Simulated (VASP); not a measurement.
AlGaAs2: relaxation of cell and atoms with PBE

The system is AlGaAs2.

```
CELL_PARAMETERS angstrom
4.05840 0.00000 0.00000
0.00000 4.05840 0.00000
0.00000 0.00000 5.73349
ATOMIC_POSITIONS crystal
Al 0.50000 0.50000 0.50000
Ga 0.00000 0.00000 0.00000
As 0.50000 0.00000 0.25171
As 0.00000 0.50000 0.74829
```

* Program: VASP 6.6.1
* Task: relaxation of cell and atoms
* Functional: PBE
* Potentials or basis: VASP PAW PBE potentials, release 64 (Al, Ga_d, As)
* Cutoff: 600 eV
* k mesh: 8 × 8 × 6
* Occupations: gaussian, width 0.02 eV
* Spin: no spin polarisation
* Dipole correction: no
* Further INCAR settings: ALGO = Normal; EDIFF = 1e-07; IBRION = 2; EDIFFG = -0.01; NSW = 100; ISIF = 3

| Item | Value |
| --- | --- |
| Relaxed volume | 23.66 Å³/atom |
| Relaxed cell | a = 4.062 Å, b = 4.062 Å, c = 5.737 Å, α = 90.00°, β = 90.00°, γ = 90.00° |
| Space group after relaxing (to 0.1 Å) | P-4m2 (No. 115) |
| Energy gained by relaxing | 0.0 meV/atom |
| Ionic steps | 3 |
| Pressure after relaxing | 0.0 GPa |
| Band gap on the k mesh | 0.85 eV |

Forces in eV/Å, atoms in the order of the input:
```
Al   0.000  0.000  0.000
Ga   0.000  0.000  0.000
As   0.000  0.000 -0.002
As   0.000  0.000  0.002
```

The path:
```tsv
step	energy change (eV)	largest force (eV/Å)	pressure (GPa)	volume (Å³)
1	0.0000	0.0058	0.15	94.43
2	-0.0001	0.0011	-0.06	94.73
3	-0.0001	0.0025	0.00	94.65
```

Final structure:
```cif
data_structure
_symmetry_space_group_name_H-M 'P 1'
_symmetry_Int_Tables_number 1
_cell_length_a 4.0617
_cell_length_b 4.0617
_cell_length_c 5.7371
_cell_angle_alpha 90.000
_cell_angle_beta 90.000
_cell_angle_gamma 90.000
_cell_volume 94.65
loop_
_atom_site_label
_atom_site_type_symbol
_atom_site_fract_x
_atom_site_fract_y
_atom_site_fract_z
_atom_site_occupancy
Al1 Al 0.50000 0.50000 0.50000 1
Ga1 Ga 0.00000 0.00000 0.00000 1
As1 As 0.50000 0.00000 0.25167 1
As2 As 0.00000 0.50000 0.74833 1
```

Levels at points of the mesh, in eV from the valence-band top:
| k point | band 9 | band 10 | band 11 | band 12 | band 13 | band 14 | band 15 | band 16 | band 17 |
| --- | --- | --- | --- | --- | --- | --- | --- | --- | --- |
| (0.00, 0.00, 0.00) | -2.30 | -2.30 | -0.04 | 0.00 | 0.00 | 0.85 | 1.59 | 2.11 | 3.97 |
| (0.50, 0.00, 0.00) | -4.58 | -2.96 | -2.93 | -1.05 | -0.96 | 2.83 | 3.11 | 5.49 | 5.62 |
| (0.50, 0.50, 0.00) | -5.47 | -2.30 | -2.29 | -2.29 | -2.28 | 1.49 | 1.53 | 1.53 | 2.47 |
| (0.00, 0.00, 0.50) | -3.19 | -1.52 | -1.52 | -1.34 | -1.34 | 2.04 | 2.48 | 3.40 | 3.47 |
| (0.50, 0.00, 0.50) | -5.59 | -1.00 | -0.97 | -0.89 | -0.87 | 0.97 | 1.91 | 4.47 | 4.49 |
| (0.50, 0.50, 0.50) | -5.21 | -3.24 | -3.09 | -2.90 | -2.90 | 4.48 | 4.48 | 4.59 | 5.27 |

Run time: 70 s on 1 thread of Intel(R) Xeon(R) 6975P-C (Granite Rapids), on a shared host, peak memory 0.31 GiB.

A k mesh can miss the band edges.
